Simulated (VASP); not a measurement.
Wanted: the native input for a VASP 6.6.1 run.

```
Task                   : relaxation of the atoms
Functional             : PBE
Potentials or basis    : VASP PAW PBE potentials, release 64 (La)
Cutoff                 : 520 eV
k mesh                 : 10 × 10 × 6
Occupations            : fermi-dirac, width 0.05 eV
Spin                   : no spin polarisation
Dipole correction      : no
Further INCAR settings : ALGO = Normal; EDIFF = 1e-07; IBRION = 2; EDIFFG = -0.02; NSW = 80
```

The structure of La lies in POSCAR:

```
La
1.0
    3.7500000000      0.0000000000      0.0000000000
   -1.8750000000      3.2475952642      0.0000000000
    0.0000000000      0.0000000000      6.0700000000
La
2
Direct
    0.3333333333      0.6666666667      0.2500000000
    0.6666666667      0.3333333333      0.7500000000
```

These files were run (other wordings do the same):

INCAR

```
PREC     = Accurate       # precision mode
ENCUT    = 520            # plane-wave cutoff, eV
EDIFF    = 1E-7           # SCF threshold, eV
ISMEAR   = -1             # smearing method
SIGMA    = 0.05           # smearing width, eV
LREAL    = F              # projectors in reciprocal space
LASPH    = T              # aspherical terms in the spheres
NELM     = 100            # most SCF steps
ALGO     = Normal         # electronic algorithm
ISIF     = 2              # what is computed and relaxed
LWAVE    = F              # write WAVECAR
LCHARG   = F              # write CHGCAR
GGA      = PE             # functional
IBRION   = 2              # ionic algorithm
NSW      = 80             # ionic steps
EDIFFG   = -0.02          # ionic threshold
```

KPOINTS

```
Automatic mesh
0
Gamma
  10 10 6
```

Potentials or basis: VASP PAW PBE potentials, release 64 (La).

Run with:

```console
$ cat potpaw_PBE.64/La/POTCAR > POTCAR
$ mpirun -np 1 vasp_std > vasp.out
```

Results of the run:

* Pressure after relaxing: 0.4 GPa
* Band gap on the k mesh: zero (bands 11 and 12 overlap by 1.49 eV)

Caveat: spin-orbit coupling is left out, which moves the levels of the heavy elements.

It took 2.2 min on 1 thread of Intel Xeon 8481C (shared host), peak memory 0.23 GiB.
